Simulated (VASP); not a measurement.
Write the native input for VASP 6.6.1 that does the following.

| Quantity | Value |
| --- | --- |
| Task | single point |
| Functional | r2SCAN |
| Potentials or basis | VASP PAW PBE potentials, release 64 (Si, Ge_d) |
| Cutoff | 520 eV |
| k mesh | 4 × 4 × 4 |
| Occupations | gaussian, width 0.01 eV |
| Spin | no spin polarisation |
| Dipole correction | no |
| Further INCAR settings | ALGO = Normal; EDIFF = 1e-07; NBANDS = 31 |

Crystal: Si7Ge.

```
CELL_PARAMETERS angstrom
5.46841 0.00000 0.00000
0.00000 5.46841 0.00000
0.00000 0.00000 5.46841
ATOMIC_POSITIONS crystal
Si 0.25249 0.25249 0.25249
Si 0.00000 0.50000 0.50000
Si 0.50000 0.50000 0.00000
Si 0.50000 0.00000 0.50000
Si 0.74751 0.25249 0.74751
Si 0.74751 0.74751 0.25249
Si 0.25249 0.74751 0.74751
Ge 0.00000 0.00000 0.00000
```

The input as run:

POSCAR

```
Si7Ge
1.0
    5.4684062974      0.0000000000      0.0000000000
    0.0000000000      5.4684062974      0.0000000000
    0.0000000000      0.0000000000      5.4684062974
Si Ge
7 1
Direct
    0.2524916687      0.2524916687      0.2524916687
    0.0000000000      0.5000000000      0.5000000000
    0.5000000000      0.5000000000      0.0000000000
    0.5000000000      0.0000000000      0.5000000000
    0.7475083313      0.2524916687      0.7475083313
    0.7475083313      0.7475083313      0.2524916687
    0.2524916687      0.7475083313      0.7475083313
    0.0000000000      0.0000000000      0.0000000000
```

INCAR.step1

```
SYSTEM = Si7Ge
ALGO = Normal ; EDIFF = 1E-4
ENCUT = 520 ; GGA = PE
ISMEAR = 0 ; LASPH = .TRUE.
LCHARG = .FALSE. ; LREAL = .FALSE.
LWAVE = .TRUE. ; NBANDS = 31
NELM = 80 ; PREC = Accurate
SIGMA = 0.01
```

INCAR.step2

```
SYSTEM = Si7Ge
ALGO = Normal ; EDIFF = 1E-7
ENCUT = 520 ; ISIF = 2
ISMEAR = 0 ; ISTART = 1
LASPH = .TRUE. ; LCHARG = .TRUE.
LELF = .TRUE. ; LMIXTAU = .TRUE.
LREAL = .FALSE. ; LVHAR = .TRUE.
LWAVE = .FALSE. ; METAGGA = R2SCAN
NBANDS = 31 ; NELM = 80
PREC = Accurate ; SIGMA = 0.01
```

KPOINTS

```
k-points
0
G
  4 4 4
  0 0 0
```

Potentials or basis: VASP PAW PBE potentials, release 64 (Si, Ge_d).

Launch:

```console
$ cat potpaw_PBE.64/Si/POTCAR potpaw_PBE.64/Ge_d/POTCAR > POTCAR
$ cp INCAR.step1 INCAR
$ mpirun -np 1 vasp_std > vasp.out
$ cp INCAR.step2 INCAR
$ mpirun -np 1 vasp_std > vasp.out
```

Results of the run:

| Item | Value |
| --- | --- |
| Pressure | -0.2 GPa |
| Largest force | 0.008 eV/Å |
| Band gap on the k mesh | 0.60 eV |

Caveat: the PAW data sets were made with another functional, which shifts forces and pressure a little.

Wall time 110 s on 1 thread of AMD EPYC 9R45 96-Core Processor (Zen 5), with other jobs on the host, peak memory 0.26 GiB.
